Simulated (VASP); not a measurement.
A run of VASP 6.6.1 is set up as follows.

The input INCAR:

```
SYSTEM = Co2PtO4
ALGO = Normal ; DIPOL = 0.5 0.5 0.500
EDIFF = 1E-6 ; ENCUT = 520
GGA = PS ; IDIPOL = 3
ISIF = 2 ; ISMEAR = 0
LASPH = .TRUE. ; LCHARG = .FALSE.
LDIPOL = .TRUE. ; LREAL = .FALSE.
LWAVE = .FALSE. ; NBANDS = 35
NELM = 80 ; PREC = Accurate
SIGMA = 0.1
```

KPOINTS

```
k-points
0
G
  12 12 1
  0 0 0
```

Contents of POSCAR:

```
Co2PtO4
1.0
    2.8101831225      0.0000000000      0.0000000000
   -1.4050915613      2.4336899734      0.0000000000
    0.0000000000      0.0000000000     22.8253249521
O Co Pt
4 2 1
Direct
    0.0000000000      0.0000000000      0.3285823977
    0.6666666667      0.3333333333      0.4129821504
    0.6666666667      0.3333333333      0.5870178496
    0.3333333333      0.6666666667      0.6714176023
    0.3333333333      0.6666666667      0.3707822740
    0.0000000000      0.0000000000      0.6292177260
    0.6666666667      0.3333333333      0.5000000000
```

Potentials or basis: VASP PAW PBE potentials, release 64 (O, Co, Pt).

Command:

```bash
$ cat potpaw_PBE.64/O/POTCAR potpaw_PBE.64/Co/POTCAR potpaw_PBE.64/Pt/POTCAR > POTCAR
$ mpirun -np 1 vasp_std > vasp.out
```

Question: Estimate the largest force.

Answer: 1.625 eV/Å.

Question: Estimate the band gap on the k mesh.

Answer: Zero (band 26 reaches -1.35 eV, above the bottom of band 27 at -1.49 eV).

Forces on the atoms (eV/Å):
```
O    0.000  0.000  1.288
O    0.000  0.000  0.158
O    0.000  0.000 -0.158
O    0.000  0.000 -1.288
Co   0.000  0.000 -1.625
Co   0.000  0.000  1.625
Pt   0.000  0.000  0.000
```

Caveat: the PAW data sets were made with another functional, which shifts forces and pressure a little; spin-orbit coupling is left out, which moves the levels of the heavy elements; the run has no spin polarisation; semilocal functionals often make such compounds metallic where correlation or magnetic order opens a gap, which also shifts bond lengths. Spin polarisation is off, so any magnetic state and its effect on volume and gap are missing.

Run time: the PBEsol single point behind this (7 atoms in its input) took 3.5 min (wall time) on one MPI rank of Intel Xeon 6975P-C. The host was shared with other jobs, which can slow a run.
